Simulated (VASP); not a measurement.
# Zn (Pm-3m) in VASP: single point with PBE

Aim: the single point of Zn with PBE.

All numbers are computed with VASP 6.6.1; they aren't measurements. Logs are shortened: lines on timing, memory, paths and dates and some standing lists are left out, and cuts for length are marked.

## Step 1: The cell of the first run

Symmetry: Pm-3m, No. 221, cubic system. The conventional cell has a = 3.771 Å, b = 3.771 Å, c = 3.771 Å, α = 90.00°, β = 90.00°, γ = 90.00°. Within 3.5 Å of Zn (site symmetry 4/mmm) lie 8 Zn at 2.67 Å.

This isn't the form of Zn at room conditions, which is hcp.

## Step 2: Single point, PBE

Input file INCAR:

```
PREC = Accurate
ENCUT = 500
EDIFF = 1E-6
ISMEAR = 0
SIGMA = 0.1
LREAL = F
LASPH = T
NELM = 120
ALGO = Normal
ISIF = 2
LWAVE = F
LCHARG = T
GGA = PE
LELF = T
LVHAR = T
NBANDS = 25
GGA_COMPAT = F
```

Input file KPOINTS:

```
regular mesh
0
Gamma
  12 12 12
```

Input file POSCAR:

```
Zn
1.0
    3.7711256791      0.0000000000      0.0000000000
    0.0000000000      3.7711256791      0.0000000000
    0.0000000000      0.0000000000      3.7711256791
Zn
3
Direct
    0.0000000000      0.5000000000      0.5000000000
    0.5000000000      0.0000000000      0.5000000000
    0.5000000000      0.5000000000      0.0000000000
```

Potentials or basis: VASP PAW PBE potentials, release 64 (Zn).

Command:

```sh
$ cat potpaw_PBE.64/Zn/POTCAR > POTCAR
$ mpirun -np 1 vasp_std > vasp.out
```

OUTCAR:

```text
PREC = Accurate
   ENCUT = 500
   EDIFF = 1E-6
   ISMEAR = 0
   LREAL = F
   LASPH = T
   NELM = 120
   ISIF = 2
   GGA = PE

 ion  position               nearest neighbor table
   1  0.000  0.500  0.500-   2 2.67   3 2.67   3 2.67   2 2.67   2 2.67   3 2.67   3 2.67   2 2.67

   2  0.500  0.000  0.500-   1 2.67   3 2.67   3 2.67   1 2.67   3 2.67   3 2.67   1 2.67   1 2.67

   3  0.500  0.500  0.000-   1 2.67   2 2.67   1 2.67   2 2.67   2 2.67   2 2.67   1 2.67   1 2.67

  LATTYP: Found a simple cubic cell.
 ALAT       =     3.7711256791

  Lattice vectors:

 A1 = (   3.7711256791,   0.0000000000,   0.0000000000)
 A2 = (   0.0000000000,   3.7711256791,   0.0000000000)
 A3 = (   0.0000000000,   0.0000000000,   3.7711256791)

Analysis of symmetry for initial positions (statically):
=====================================================================
 Subroutine PRICEL returns:
 Original cell was already a primitive cell.

 Routine SETGRP: Setting up the symmetry group for a
 simple cubic supercell.

 Subroutine GETGRP returns: Found 48 space group operations
 (whereof 48 operations were pure point group operations)
 out of a pool of 48 trial point group operations.

The static configuration has the point symmetry O_h .

Analysis of symmetry for dynamics (positions and initial velocities):
=====================================================================
 Subroutine PRICEL returns:
 Original cell was already a primitive cell.

 Routine SETGRP: Setting up the symmetry group for a
 simple cubic supercell.

 Subroutine GETGRP returns: Found 48 space group operations
 (whereof 48 operations were pure point group operations)
 out of a pool of 48 trial point group operations.

The dynamic configuration has the point symmetry O_h .

 Subroutine INISYM returns: Found 48 space group operations
 (whereof 48 operations are pure point group operations),
 and found     1 'primitive' translations

----------------------------------------------------------------------------------------

                                     Primitive cell

  volume of cell :      53.6306

  direct lattice vectors                    reciprocal lattice vectors
     3.771125679  0.000000000  0.000000000     0.265172812  0.000000000  0.000000000
     0.000000000  3.771125679  0.000000000     0.000000000  0.265172812  0.000000000
     0.000000000  0.000000000  3.771125679     0.000000000  0.000000000  0.265172812

  length of vectors
     3.771125679  3.771125679  3.771125679     0.265172812  0.265172812  0.265172812

  position of ions in fractional coordinates (direct lattice)
     0.000000000  0.500000000  0.500000000
     0.500000000  0.000000000  0.500000000
     0.500000000  0.500000000  0.000000000

  ion indices of the primitive-cell ions
   primitive index   ion index
                 1           1
                 2           2
                 3           3

----------------------------------------------------------------------------------------

 KPOINTS: regular mesh

Automatic generation of k-mesh.
 Grid dimensions read from file:
 generate k-points for:   12   12   12

 Generating k-lattice:

  Cartesian coordinates                     Fractional coordinates (reciprocal lattice)
     0.022097734  0.000000000  0.000000000     0.083333333  0.000000000  0.000000000
     0.000000000  0.022097734  0.000000000     0.000000000  0.083333333  0.000000000
     0.000000000  0.000000000  0.022097734     0.000000000  0.000000000  0.083333333

  Length of vectors
     0.022097734  0.022097734  0.022097734

  Shift w.r.t. Gamma in fractional coordinates (k-lattice)
     0.000000000  0.000000000  0.000000000

 Subroutine IBZKPT returns following result:
 ===========================================

 Found     84 irreducible k-points:

 Following reciprocal coordinates:
            Coordinates               Weight
  0.000000  0.000000  0.000000      1.000000
  0.083333  0.000000  0.000000      6.000000
  0.166667  0.000000  0.000000      6.000000
  0.250000  0.000000  0.000000      6.000000
  0.333333  0.000000  0.000000      6.000000
  0.416667  0.000000  0.000000      6.000000
[... 16 lines left out ...]
  0.333333  0.333333  0.000000     12.000000
  0.416667  0.333333  0.000000     24.000000
 [... further k-points ...]
   k-points           NKPTS =     84   k-points in BZ     NKDIM =     84   number of bands    NBANDS=     25
   number of dos      NEDOS =    301   number of ions     NIONS =      3
   total plane-waves  NPLWV =  21952
   dimension x,y,z NGX =    28 NGY =   28 NGZ =   28
   dimension x,y,z NGXF=    56 NGYF=   56 NGZF=   56
   ions per type =               3
   NGX,Y,Z   is equivalent  to a cutoff of  12.34, 12.34, 12.34 a.u.
   NGXF,Y,Z  is equivalent  to a cutoff of  24.69, 24.69, 24.69 a.u.
 SYSTEM =  unknown system
   PREC   = accura    normal or accurate (medium, high low for compatibility)
   ISTART =      0    job   : 0-new  1-cont  2-samecut
   ICHARG =      2    charge: 1-file 2-atom 10-const
   ISPIN  =      1    spin polarized calculation?
   LNONCOLLINEAR =      F non collinear calculations
   LSORBIT =      F    spin-orbit coupling
   LASPH  =      T    aspherical Exc in radial PAW
   ENCUT  =  500.0 eV  36.75 Ry    6.06 a.u.   6.88  6.88  6.88*2*pi/ulx,y,z
   NELM   =    120;   NELMIN=  2; NELMDL= -5     # of ELM steps
   EDIFF  = 0.1E-05   stopping-criterion for ELM
   LREAL  =      F    real-space projection
   EDIFFG = 0.1E-04   stopping-criterion for IOM
   NSW    =      0    number of steps for IOM
   IBRION =     -1    ionic relax: 0-MD 1-quasi-New 2-CG
   NFREE  =      0    steps in history (QN), initial steepest desc. (CG)
   ISIF   =      2    stress and relaxation
   ISYM   =      2    0-nonsym 1-usesym 2-fastsym
   POTIM  = 0.5000    time-step for ionic-motion
   TEBEG  =    0.0;   TEEND  =   0.0 temperature during run
   PSTRESS=    0.0 pullay stress
   NELECT =      36.0000    total number of electrons
   NUPDOWN=      -1.0000    fix difference up-down
   EMIN   =  10.00;   EMAX   =-10.00  energy-range for DOS
   EFERMI =   0.00;   METHOD = LEGACY
   ISMEAR =     0;   SIGMA  =   0.10  broadening in eV -4-tet -1-fermi 0-gaus
   EFERMI_NEDOS =   21; number of points for ismear=-14 and -15
   IALGO  =     38    algorithm
   IMIX   =      4    mixing-type and parameters
     AMIX     =   0.40;   BMIX     =  1.00
     AMIX_MAG =   1.60;   BMIX_MAG =  1.00
  volume/ion in A,a.u.               =      17.88       120.64
  Fermi-wavevector in a.u.,A,eV,Ry     =   1.433413  2.708758 27.955519  2.054673
  Thomas-Fermi vector in A             =   2.552934
   LORBIT       =      0    0 simple, 1 ext, 2 COOP (PROOUT), +10 PAW based schemes
   GGA     = PE    functional components
   LHFCALC =     F    Hartree Fock is set to
   AEXX    =    0.0000 exact exchange contribution
   IVDW    =     0    specifies the selected vdW correction
   LEPSILON=     F    determine dielectric tensor
   LRPA    =     F    only Hartree local field effects (RPA)
 non-spin polarized calculation
 Gauss-broadening in eV      SIGMA  =   0.10
  energy-cutoff  :      500.00
  volume of cell :       53.63
 maximum number of plane-waves:      1406
 NGX is ok and might be reduce to    28

 number of electron      36.0000072 magnetization

 Free energy of the ion-electron system (eV)
  ---------------------------------------------------
  ext. energy  EPLUGINS =         0.00000000
  ---------------------------------------------------
  free energy    TOTEN  =        -2.84620614 eV

  energy without entropy =       -2.84091218  energy(sigma->0) =       -2.84355916

 E-fermi :   1.8603     XC(G=0): -10.5840

 val. band max:        1.8272255889   @ k =   0.3333   0.1667   0.0833
 cond. band min:       1.8671400413   @ k =   0.5000   0.3333   0.0833
 fundamental gap:      0.0399144525
 Fermi energy:         1.8603218227

 k-point     1 :       0.0000    0.0000    0.0000
  band No.  band energies     occupation
      1      -7.6710      2.00000
      2      -6.1627      2.00000
      3      -6.1466      2.00000
      4      -6.1466      2.00000
      5      -6.1466      2.00000
      6      -5.9252      2.00000
[... 17 lines left out ...]
     24      12.4005      0.00000
     25      12.4005      0.00000

 k-point     2 :       0.0833    0.0000    0.0000
  band No.  band energies     occupation
      1      -7.6056      2.00000
      2      -6.1414      2.00000
      3      -6.1371      2.00000
      4      -6.1313      2.00000
      5      -6.1313      2.00000
      6      -5.9204      2.00000
[... 17 lines left out ...]
     24      12.0391      0.00000
     25      12.0391      0.00000

 k-point     3 :       0.1667    0.0000    0.0000
  band No.  band energies     occupation
      1      -7.4167      2.00000
      2      -6.1267      2.00000
      3      -6.0856      2.00000
      4      -6.0856      2.00000
      5      -6.0653      2.00000
      6      -5.8986      2.00000
[... 17 lines left out ...]
     24      11.0523      0.00000
     25      11.0523      0.00000

 k-point     4 :       0.2500    0.0000    0.0000
  band No.  band energies     occupation
      1      -7.1313      2.00000
      2      -6.1059      2.00000
      3      -6.0107      2.00000
      4      -6.0107      2.00000
      5      -5.9873      2.00000
      6      -5.8102      2.00000
[... 17 lines left out ...]
     24       9.9003      0.00000
     25      10.7644      0.00000
[... 477 lines left out ...]
 k-point    22 :       0.5000    0.2500    0.0000
  band No.  band energies     occupation
      1      -6.1826      2.00000
      2      -5.9701      2.00000
      3      -5.8229      2.00000
      4      -5.7681      2.00000
      5      -5.6805      2.00000
      6      -5.6679      2.00000
[... 17 lines left out ...]
     24      11.7870      0.00000
     25      12.2712      0.00000

 k-point    23 :       0.3333    0.3333    0.0000
  band No.  band energies     occupation
      1      -6.2720      2.00000
      2      -5.9646      2.00000
      3      -5.8472      2.00000
      4      -5.7504      2.00000
      5      -5.7049      2.00000
      6      -5.6064      2.00000
[... 17 lines left out ...]
     24      10.8681      0.00000
     25      10.8737      0.00000

 k-point    24 :       0.4167    0.3333    0.0000
  band No.  band energies     occupation
      1      -6.1207      2.00000
      2      -5.9282      2.00000
      3      -5.8245      2.00000
      4      -5.7506      2.00000
      5      -5.6729      2.00000
      6      -5.6275      2.00000
[... 17 lines left out ...]
     24      10.4287      0.00000
     25      11.3866      0.00000

 [... further k-points ...]

------------------------ aborting loop because EDIFF is reached ----------------------------------------

  FORCE on cell =-STRESS in cart. coord.  units (eV):
  Direction    XX          YY          ZZ          XY          YZ          ZX
  --------------------------------------------------------------------------------------
  -------------------------------------------------------------------------------------
  Total        0.0885014      0.0885014      0.0885014      0.0000000      0.0000000      0.0000000
  in kB        2.6439167      2.6439167      2.6439167      0.0000000      0.0000000      0.0000000
  external PRESSURE =       2.6439167 kB  Pullay stress =       0.0000000 kB

 VOLUME and BASIS-vectors are now :
 -----------------------------------------------------------------------------
  energy-cutoff  :      500.00
  volume of cell :       53.63
      direct lattice vectors                 reciprocal lattice vectors
     3.771125679  0.000000000  0.000000000     0.265172812  0.000000000  0.000000000
     0.000000000  3.771125679  0.000000000     0.000000000  0.265172812  0.000000000
     0.000000000  0.000000000  3.771125679     0.000000000  0.000000000  0.265172812

 POSITION                                       TOTAL-FORCE (eV/Angst)
 -----------------------------------------------------------------------------------
      0.00000      1.88556      1.88556         0.000000      0.000000      0.000000
      1.88556      0.00000      1.88556         0.000000      0.000000      0.000000
      1.88556      1.88556      0.00000         0.000000      0.000000      0.000000
 -----------------------------------------------------------------------------------
    total drift:                                0.000000      0.000000      0.000000

  FREE ENERGIE OF THE ION-ELECTRON SYSTEM (eV)
  ---------------------------------------------------
  free  energy   TOTEN  =        -2.8462061397 eV

  energy  without entropy=       -2.8409121810  energy(sigma->0) =       -2.84355916
```

It took 55 s on 1 thread of Intel Xeon (Emerald Rapids), shared host; peak memory 0.21 GiB.

What came out:

```
Free energy            : -2.8462 eV
Pressure               : 0.3 GPa
Band gap on the k mesh : zero (bands 18 and 19 overlap by 4.66 eV)
```

The gap in the log of VASP goes by the Fermi energy; the results here count the filled bands.